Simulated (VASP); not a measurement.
# Fe3Co (P4/mmm) in VASP: a series of runs, part 2 of 2

VASP 6.6.1. Earlier steps stand in the parts before.

## 3. Single point, PBEsol

This run uses another cell than the first one, of 9.84 Å³/atom, 1.075 times its volume.

The input, INCAR:

```
  PREC = Accurate
  ENCUT = 520
  EDIFF = 1E-7
  ISMEAR = 0
  SIGMA = 0.1
  LREAL = F
  LASPH = T
  NELM = 100
  ALGO = Fast
  ISIF = 2
  LWAVE = F
  LCHARG = F
  GGA = PS
  NBANDS = 24
```

The input, KPOINTS:

```
Automatic mesh
0
Gamma
  10 10 14
```

The input, POSCAR:

```
Fe3Co
1.0
    3.8262974756      0.0000000000      0.0000000000
    0.0000000000      3.8262974756      0.0000000000
    0.0000000000      0.0000000000      2.6890586608
Fe Co
3 1
Direct
    0.5000000000      0.5000000000      0.0000000000
    0.5000000000      0.0000000000      0.5000000000
    0.0000000000      0.5000000000      0.5000000000
    0.0000000000      0.0000000000      0.0000000000
```

Potentials or basis: VASP PAW PBE potentials, release 64 (Fe, Co).

Started as:

```
> cat potpaw_PBE.64/Fe/POTCAR potpaw_PBE.64/Co/POTCAR > POTCAR
> mpirun -np 1 vasp_std > vasp.out
```

OUTCAR:

```text
PREC = Accurate
   ENCUT = 520
   EDIFF = 1E-7
   ISMEAR = 0
   LREAL = F
   LASPH = T
   NELM = 100
   ISIF = 2
   GGA = PS

 ion  position               nearest neighbor table
   1  0.500  0.500  0.000-   2 2.34   3 2.34   2 2.34   3 2.34   2 2.34   2 2.34   3 2.34   3 2.34
                             4 2.71   4 2.71   4 2.71   4 2.71
   2  0.500  0.000  0.500-   1 2.34   4 2.34   1 2.34   4 2.34   1 2.34   1 2.34   4 2.34   4 2.34
                             3 2.71   3 2.71   3 2.71   3 2.71
   3  0.000  0.500  0.500-   1 2.34   4 2.34   1 2.34   4 2.34   4 2.34   4 2.34   1 2.34   1 2.34
                             2 2.71   2 2.71   2 2.71   2 2.71
   4  0.000  0.000  0.000-   2 2.34   3 2.34   2 2.34   3 2.34   3 2.34   3 2.34   2 2.34   2 2.34
                             1 2.71   1 2.71   1 2.71   1 2.71

  LATTYP: Found a simple tetragonal cell.
 ALAT       =     3.8262974756
 C/A-ratio  =     0.7027834814

  Lattice vectors:

 A1 = (   3.8262974756,   0.0000000000,   0.0000000000)
 A2 = (   0.0000000000,   3.8262974756,   0.0000000000)
 A3 = (   0.0000000000,   0.0000000000,   2.6890586608)

Analysis of symmetry for initial positions (statically):
=====================================================================
 Subroutine PRICEL returns:
 Original cell was already a primitive cell.

 Routine SETGRP: Setting up the symmetry group for a
 simple tetragonal supercell.

 Subroutine GETGRP returns: Found 16 space group operations
 (whereof 16 operations were pure point group operations)
 out of a pool of 16 trial point group operations.

The static configuration has the point symmetry D_4h.

Analysis of symmetry for dynamics (positions and initial velocities):
=====================================================================
 Subroutine PRICEL returns:
 Original cell was already a primitive cell.

 Routine SETGRP: Setting up the symmetry group for a
 simple tetragonal supercell.

 Subroutine GETGRP returns: Found 16 space group operations
 (whereof 16 operations were pure point group operations)
 out of a pool of 16 trial point group operations.

The dynamic configuration has the point symmetry D_4h.

 Subroutine INISYM returns: Found 16 space group operations
 (whereof 16 operations are pure point group operations),
 and found     1 'primitive' translations

----------------------------------------------------------------------------------------

                                     Primitive cell

  volume of cell :      39.3693

  direct lattice vectors                    reciprocal lattice vectors
     3.826297476  0.000000000  0.000000000     0.261349256  0.000000000  0.000000000
     0.000000000  3.826297476  0.000000000     0.000000000  0.261349256  0.000000000
     0.000000000  0.000000000  2.689058661     0.000000000  0.000000000  0.371877347

  length of vectors
     3.826297476  3.826297476  2.689058661     0.261349256  0.261349256  0.371877347

  position of ions in fractional coordinates (direct lattice)
     0.500000000  0.500000000  0.000000000
     0.500000000  0.000000000  0.500000000
     0.000000000  0.500000000  0.500000000
     0.000000000  0.000000000  0.000000000

  ion indices of the primitive-cell ions
   primitive index   ion index
                 1           1
                 2           2
                 3           3
                 4           4

----------------------------------------------------------------------------------------

 KPOINTS: Automatic mesh

Automatic generation of k-mesh.
 Grid dimensions read from file:
 generate k-points for:   10   10   14

 Generating k-lattice:

  Cartesian coordinates                     Fractional coordinates (reciprocal lattice)
     0.026134926  0.000000000  0.000000000     0.100000000  0.000000000  0.000000000
     0.000000000  0.026134926  0.000000000     0.000000000  0.100000000  0.000000000
     0.000000000  0.000000000  0.026562668     0.000000000  0.000000000  0.071428571

  Length of vectors
     0.026134926  0.026134926  0.026562668

  Shift w.r.t. Gamma in fractional coordinates (k-lattice)
     0.000000000  0.000000000  0.000000000

 Subroutine IBZKPT returns following result:
 ===========================================

 Found    168 irreducible k-points:

 Following reciprocal coordinates:
            Coordinates               Weight
  0.000000  0.000000  0.000000      1.000000
  0.100000  0.000000  0.000000      4.000000
  0.200000  0.000000  0.000000      4.000000
  0.300000  0.000000  0.000000      4.000000
  0.400000  0.000000  0.000000      4.000000
  0.500000  0.000000  0.000000      2.000000
[... 16 lines left out ...]
  0.100000  0.000000  0.071429      8.000000
  0.200000  0.000000  0.071429      8.000000
 [... further k-points ...]
   k-points           NKPTS =    168   k-points in BZ     NKDIM =    168   number of bands    NBANDS=     24
   number of dos      NEDOS =    301   number of ions     NIONS =      4
   total plane-waves  NPLWV =  15680
   dimension x,y,z NGX =    28 NGY =   28 NGZ =   20
   dimension x,y,z NGXF=    56 NGYF=   56 NGZF=   40
   ions per type =               3   1
   NGX,Y,Z   is equivalent  to a cutoff of  12.17, 12.17, 12.36 a.u.
   NGXF,Y,Z  is equivalent  to a cutoff of  24.33, 24.33, 24.73 a.u.
 SYSTEM =  unknown system
   PREC   = accura    normal or accurate (medium, high low for compatibility)
   ISTART =      0    job   : 0-new  1-cont  2-samecut
   ICHARG =      2    charge: 1-file 2-atom 10-const
   ISPIN  =      1    spin polarized calculation?
   LNONCOLLINEAR =      F non collinear calculations
   LSORBIT =      F    spin-orbit coupling
   LASPH  =      T    aspherical Exc in radial PAW
   ENCUT  =  520.0 eV  38.22 Ry    6.18 a.u.   7.11  7.11  5.00*2*pi/ulx,y,z
   NELM   =    100;   NELMIN=  2; NELMDL= -5     # of ELM steps
   EDIFF  = 0.1E-06   stopping-criterion for ELM
   LREAL  =      F    real-space projection
   EDIFFG = 0.1E-05   stopping-criterion for IOM
   NSW    =      0    number of steps for IOM
   IBRION =     -1    ionic relax: 0-MD 1-quasi-New 2-CG
   NFREE  =      0    steps in history (QN), initial steepest desc. (CG)
   ISIF   =      2    stress and relaxation
   ISYM   =      2    0-nonsym 1-usesym 2-fastsym
   POTIM  = 0.5000    time-step for ionic-motion
   TEBEG  =    0.0;   TEEND  =   0.0 temperature during run
   PSTRESS=    0.0 pullay stress
   NELECT =      33.0000    total number of electrons
   NUPDOWN=      -1.0000    fix difference up-down
   EMIN   =  10.00;   EMAX   =-10.00  energy-range for DOS
   EFERMI =   0.00;   METHOD = LEGACY
   ISMEAR =     0;   SIGMA  =   0.10  broadening in eV -4-tet -1-fermi 0-gaus
   EFERMI_NEDOS =   21; number of points for ismear=-14 and -15
   IALGO  =     68    algorithm
   IMIX   =      4    mixing-type and parameters
     AMIX     =   0.40;   BMIX     =  1.00
     AMIX_MAG =   1.60;   BMIX_MAG =  1.00
  volume/ion in A,a.u.               =       9.84        66.42
  Fermi-wavevector in a.u.,A,eV,Ry     =   1.543572  2.916928 32.417439  2.382615
  Thomas-Fermi vector in A             =   2.649216
   LORBIT       =      0    0 simple, 1 ext, 2 COOP (PROOUT), +10 PAW based schemes
   GGA     = PS    functional components
   LHFCALC =     F    Hartree Fock is set to
   AEXX    =    0.0000 exact exchange contribution
   IVDW    =     0    specifies the selected vdW correction
   LEPSILON=     F    determine dielectric tensor
   LRPA    =     F    only Hartree local field effects (RPA)
 non-spin polarized calculation
 RMM-DIIS sequential band-by-band and
 Gauss-broadening in eV      SIGMA  =   0.10
  energy-cutoff  :      520.00
  volume of cell :       39.37
 maximum number of plane-waves:      1084
   NGX = 15   NGY = 15   NGZ =  9

 number of electron      32.9999978 magnetization

 Free energy of the ion-electron system (eV)
  ---------------------------------------------------
  ext. energy  EPLUGINS =         0.00000000
  ---------------------------------------------------
  free energy    TOTEN  =       -32.86180625 eV

  energy without entropy =      -32.79049950  energy(sigma->0) =      -32.82615288

 E-fermi :   8.3317     XC(G=0): -14.1589

 val. band max:        8.3304606443   @ k =   0.5000   0.4000   0.0714
 cond. band min:       8.3333177813   @ k =   0.5000   0.1000   0.2143
 fundamental gap:      0.0028571370
 Fermi energy:         8.3316653606

 k-point     1 :       0.0000    0.0000    0.0000
  band No.  band energies     occupation
      1      -1.0156      2.00000
      2       3.0180      2.00000
      3       3.0831      2.00000
      4       3.2682      2.00000
      5       3.3086      2.00000
      6       4.9995      2.00000
[... 637 lines left out ...]
     23      11.2539      0.00000
     24      17.3007      0.00000

 [... further k-points ...]
[... 5 lines left out ...]
  --------------------------------------------------------------------------------------
  -------------------------------------------------------------------------------------
  Total        1.8180363      1.8180363      1.8156090      0.0000000      0.0000000      0.0000000
  in kB       73.9869956     73.9869956     73.8882128      0.0000000      0.0000000      0.0000000
  external PRESSURE =      73.9540680 kB  Pullay stress =       0.0000000 kB

 VOLUME and BASIS-vectors are now :
 -----------------------------------------------------------------------------
  energy-cutoff  :      520.00
  volume of cell :       39.37
      direct lattice vectors                 reciprocal lattice vectors
     3.826297476  0.000000000  0.000000000     0.261349256  0.000000000  0.000000000
     0.000000000  3.826297476  0.000000000     0.000000000  0.261349256  0.000000000
     0.000000000  0.000000000  2.689058661     0.000000000  0.000000000  0.371877347

 POSITION                                       TOTAL-FORCE (eV/Angst)
 -----------------------------------------------------------------------------------
      1.91315      1.91315      0.00000         0.000000      0.000000      0.000000
      1.91315      0.00000      1.34453         0.000000      0.000000      0.000000
      0.00000      1.91315      1.34453         0.000000      0.000000      0.000000
      0.00000      0.00000      0.00000         0.000000      0.000000      0.000000
 -----------------------------------------------------------------------------------
    total drift:                                0.000000      0.000000      0.000000

  FREE ENERGIE OF THE ION-ELECTRON SYSTEM (eV)
  ---------------------------------------------------
  free  energy   TOTEN  =       -32.8618062536 eV

  energy  without entropy=      -32.7904994971  energy(sigma->0) =      -32.82615288
```

Run time: 72 s. Hardware: 1 thread of Intel Xeon 6975P-C (Granite Rapids), shared host; peak memory 0.26 GiB.

What came out:

```
Free energy : -32.8618 eV
Pressure    : 7.4 GPa
```

Levels at points of the mesh, in eV from the Fermi level:
| k point | band 12 | band 13 | band 14 | band 15 | band 16 | band 17 | band 18 | band 19 | band 20 | band 21 |
| --- | --- | --- | --- | --- | --- | --- | --- | --- | --- | --- |
| (0.00, 0.00, 0.00) | -0.22 | -0.14 | -0.08 | 0.08 | 0.28 | 0.39 | 0.39 | 1.00 | 1.00 | 1.06 |
| (0.50, 0.00, 0.00) | -1.47 | -0.84 | -0.65 | -0.52 | -0.52 | -0.37 | -0.35 | -0.14 | 0.07 | 1.08 |
| (0.50, 0.50, 0.00) | -1.46 | -1.39 | -1.39 | -1.36 | -1.35 | -0.62 | -0.62 | -0.38 | -0.35 | 1.00 |
| (0.00, 0.00, 0.50) | -1.59 | -1.40 | -1.40 | -0.67 | -0.38 | 0.02 | 0.03 | 0.33 | 0.36 | 1.17 |
| (0.50, 0.00, 0.50) | -2.56 | -0.47 | -0.35 | -0.23 | -0.21 | 0.03 | 0.39 | 0.40 | 0.45 | 3.14 |
| (0.50, 0.50, 0.50) | -0.08 | 0.01 | 0.17 | 0.30 | 0.30 | 0.38 | 0.45 | 0.45 | 0.54 | 1.23 |

Caveat: the PAW data sets were made with another functional, which shifts forces and pressure a little; the run has no spin polarisation.

## 4. Single point, PBEsol

This run uses another cell than the first one, of 10.53 Å³/atom, 1.150 times its volume.

The input, INCAR:

```
PREC = Accurate
ENCUT = 520
EDIFF = 1E-6
ISMEAR = 0
SIGMA = 0.1
LREAL = False
LASPH = True
NELM = 60
ALGO = Fast
ISIF = 2
LWAVE = False
LCHARG = False
GGA = PS
NBANDS = 24
```

The input, KPOINTS:

```
regular mesh
0
Gamma
  10 10 14
```

The input, POSCAR:

```
Fe3Co
1.0
    3.9132884096      0.0000000000      0.0000000000
    0.0000000000      3.9132884096      0.0000000000
    0.0000000000      0.0000000000      2.7501944522
Fe Co
3 1
Direct
    0.5000000000      0.5000000000      0.0000000000
    0.5000000000      0.0000000000      0.5000000000
    0.0000000000      0.5000000000      0.5000000000
    0.0000000000      0.0000000000      0.0000000000
```

Potentials or basis: VASP PAW PBE potentials, release 64 (Fe, Co).

Started as:

```
> cat potpaw_PBE.64/Fe/POTCAR potpaw_PBE.64/Co/POTCAR > POTCAR
> mpirun -np 1 vasp_std > vasp.out
```

OUTCAR:

```text
PREC = Accurate
   ENCUT = 520
   EDIFF = 1E-6
   ISMEAR = 0
   LREAL = False
   LASPH = True
   NELM = 60
   ISIF = 2
   GGA = PS

 ion  position               nearest neighbor table
   1  0.500  0.500  0.000-   2 2.39   3 2.39   2 2.39   3 2.39   2 2.39   2 2.39   3 2.39   3 2.39
                             4 2.77   4 2.77   4 2.77   4 2.77
   2  0.500  0.000  0.500-   1 2.39   4 2.39   1 2.39   4 2.39   1 2.39   1 2.39   4 2.39   4 2.39
                             3 2.77   3 2.77   3 2.77   3 2.77
   3  0.000  0.500  0.500-   1 2.39   4 2.39   1 2.39   4 2.39   4 2.39   4 2.39   1 2.39   1 2.39
[... 856 lines left out ...]
  -------------------------------------------------------------------------------------
  Total       -3.0254820     -3.0254820     -3.0499371      0.0000000      0.0000000      0.0000000
  in kB     -115.0954182   -115.0954182   -116.0257403      0.0000000      0.0000000      0.0000000
  external PRESSURE =    -115.4055256 kB  Pullay stress =       0.0000000 kB

 VOLUME and BASIS-vectors are now :
 -----------------------------------------------------------------------------
  energy-cutoff  :      520.00
  volume of cell :       42.12
      direct lattice vectors                 reciprocal lattice vectors
     3.913288410  0.000000000  0.000000000     0.255539560  0.000000000  0.000000000
     0.000000000  3.913288410  0.000000000     0.000000000  0.255539560  0.000000000
     0.000000000  0.000000000  2.750194452     0.000000000  0.000000000  0.363610653

 POSITION                                       TOTAL-FORCE (eV/Angst)
 -----------------------------------------------------------------------------------
      1.95664      1.95664      0.00000         0.000000      0.000000      0.000000
      1.95664      0.00000      1.37510         0.000000      0.000000      0.000000
      0.00000      1.95664      1.37510         0.000000      0.000000      0.000000
      0.00000      0.00000      0.00000         0.000000      0.000000      0.000000
 -----------------------------------------------------------------------------------
    total drift:                                0.000000      0.000000     -0.000000

  FREE ENERGIE OF THE ION-ELECTRON SYSTEM (eV)
  ---------------------------------------------------
  free  energy   TOTEN  =       -32.8151480092 eV

  energy  without entropy=      -32.7369920417  energy(sigma->0) =      -32.77607003
```

OSZICAR:

```text
N       E                     dE             d eps       ncg     rms          rms(c)
DAV:   1     0.227389950639E+03    0.22739E+03   -0.13684E+04  8096   0.177E+03
[... 11 lines left out ...]
RMM:  13    -0.328162547937E+02    0.11982E-01   -0.17905E-02  8184   0.841E-01    0.577E-01
RMM:  14    -0.328155993493E+02    0.65544E-03   -0.30749E-03  8653   0.450E-01    0.389E-01
RMM:  15    -0.328151980034E+02    0.40135E-03   -0.15621E-03  8735   0.317E-01    0.167E-01
RMM:  16    -0.328151453941E+02    0.52609E-04   -0.33742E-04  9166   0.148E-01    0.522E-02
RMM:  17    -0.328151511854E+02   -0.57912E-05   -0.10227E-04  9858   0.718E-02    0.578E-02
RMM:  18    -0.328151488665E+02    0.23189E-05   -0.25334E-05  9511   0.352E-02    0.794E-03
RMM:  19    -0.328151480092E+02    0.85727E-06   -0.55950E-06  6265   0.167E-02
   1 F= -.32815148E+02 E0= -.32776070E+02  d E =-.781560E-01
```

Wall time 91 s (1 thread of Intel Xeon 6975P-C (Granite Rapids), shared host); peak memory 0.27 GiB.

What came out:

```yaml
Free_energy: -32.8151 eV
Pressure: -11.5 GPa
```

Levels at points of the mesh, in eV from the Fermi level:
```csv
k point,band 14,band 15,band 16,band 17,band 18,band 19
"(0.00, 0.00, 0.00)",-0.07,0.07,0.25,0.40,0.40,0.90
"(0.50, 0.00, 0.00)",-0.59,-0.47,-0.46,-0.33,-0.32,-0.12
"(0.50, 0.50, 0.00)",-1.26,-1.23,-1.22,-0.56,-0.56,-0.35
"(0.00, 0.00, 0.50)",-1.27,-0.61,-0.34,0.02,0.02,0.30
"(0.50, 0.00, 0.50)",-0.32,-0.21,-0.19,0.03,0.35,0.36
"(0.50, 0.50, 0.50)",0.15,0.27,0.27,0.40,0.46,0.46
```

Caveat: the PAW data sets were made with another functional, which shifts forces and pressure a little; the run has no spin polarisation.

## 5. Overview

| cell | further INCAR settings | gap on the mesh (eV) | pressure (GPa) |
| --- | --- | --- | --- |
| a = 3.735, b = 3.735, c = 2.625 Å, 4 atoms | ALGO = Fast; EDIFF = 1e-06; NBANDS = 24 | none | 35.2 |
| a = 3.826, b = 3.826, c = 2.689 Å, 4 atoms | ALGO = Fast; EDIFF = 1e-07; NBANDS = 24 | none | 7.4 |
| a = 3.913, b = 3.913, c = 2.750 Å, 4 atoms | ALGO = Fast; EDIFF = 1e-06; NBANDS = 24 | none | -11.5 |

Alike in all rows: task single point; level PBEsol; potentials or basis VASP PAW PBE potentials, release 64 (Fe, Co); no spin polarisation; k mesh 10 × 10 × 14; cutoff (eV) 520; smearing gaussian 0.1 eV.

Caveats: the PAW data sets were made with another functional, which shifts forces and pressure a little; the run has no spin polarisation.

Absolute energies hang on the potentials; compare differences alone.
